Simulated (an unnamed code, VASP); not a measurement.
# TiAs: VASP beside the unnamed code

```
Ti As
1.0
     3.22676    0.00000    0.00000
     0.00000    3.22676    0.00000
     0.00000    0.00000    3.22676
Ti As
1 1
Direct
  0.00000 0.00000 0.00000
  0.50000 0.50000 0.50000
```

Alike in both runs: task electric field gradients; functional PBE; k mesh 12 × 12 × 12; occupations fermi-dirac, width 0.03 eV; no spin polarisation.

|  | VASP | unnamed code |
| --- | --- | --- |
| version | VASP 6.6.1 | unnamed code |
| potentials or method | VASP PAW PBE potentials, release 64 (Ti_sv, As) | PAW with the unnamed code's default frozen-core files, scalar-relativistic |
| plane-wave cutoff (eV) | 400 | 420 |
| valence electrons in the cell | 17 | 27 |

```tsv
	VASP	unnamed code	unnamed code less VASP
pressure (GPa)	-3.4	-3.3	+0.07
```

VASP's potentials hold 17 valence electrons a cell and the unnamed code's 27, so a difference there can come from the potentials and not from the codes.

Time and hardware:

- unnamed code: 9.3 s of wall time on 1 thread of an Arm Neoverse N1, started by `dft run input.yaml --threads 1 --pin off --max-ram 2048MiB --backend cpu --events-out ev --progress --plain --runs-dir out`.

Each run was timed once on a host shared with other jobs, which can slow it. A time includes anything else that the run computed. The unnamed code was a development build.
